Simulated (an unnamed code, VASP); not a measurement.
## One calculation of BiTe, two programs

```
CELL_PARAMETERS angstrom
2.42229 1.39851 3.31334
-2.42229 1.39851 3.31334
0.00000 -2.79703 3.31334
ATOMIC_POSITIONS crystal
Bi 0.50000 0.50000 0.50000
Te 0.05766 0.00000 0.00000
```

Change from the starting cell: all Te atoms moved -0.250 Å, as atom 2 towards its neighbour atom 2 (Te) at 4.336 Å.

Alike in both runs: task single point; functional PBE; k mesh 18 × 18 × 18; occupations gaussian, width 0.15 eV; no spin polarisation.

|  | VASP | unnamed code |
| --- | --- | --- |
| version | VASP 6.6.1 | unnamed code |
| potentials or method | VASP PAW PBE potentials, release 64 (Bi_d, Te) | scalar-relativistic, plane waves, PAW |
| plane-wave cutoff (eV) | 520 | 420 |
| valence electrons in the cell | 21 | 31 |

```tsv
	VASP	unnamed code	unnamed code less VASP
gap on the k mesh at the Fermi level (eV)	none	none	-
pressure (GPa)	0.9	0.9	+0.04
traceless stress, the component that is largest in VASP (GPa)	-0.49	-0.48	+0.004
rms of the force components (eV/Å)	0.258	0.256	-0.0015
```

Atom by atom the forces differ by 0.002 eV/Å (rms over components). A gap of «none» marks a metal or a gap that the smearing closes. VASP's potentials hold 21 valence electrons a cell and the unnamed code's 31, so a difference there can come from the potentials and not from the codes.

Spin-orbit coupling is off throughout.

Cost of the runs:

|  | VASP | unnamed code |
| --- | --- | --- |
| wall time | not given | 230 s |
| run on | 1 core | 1 thread |
| processor | virtual AMD Turin | Arm Neoverse V1 |
| launch command | `mpirun -np 1 vasp_std > vasp.out` | `dft run input.yaml --threads 1 --pin off --max-ram 2560MiB --backend cpu --events-out ev --progress --plain --runs-dir out` |

Each time is that of a single run on a host shared with other jobs, which can slow it. A run may also have computed things that aren't shown. The unnamed code was a development build.
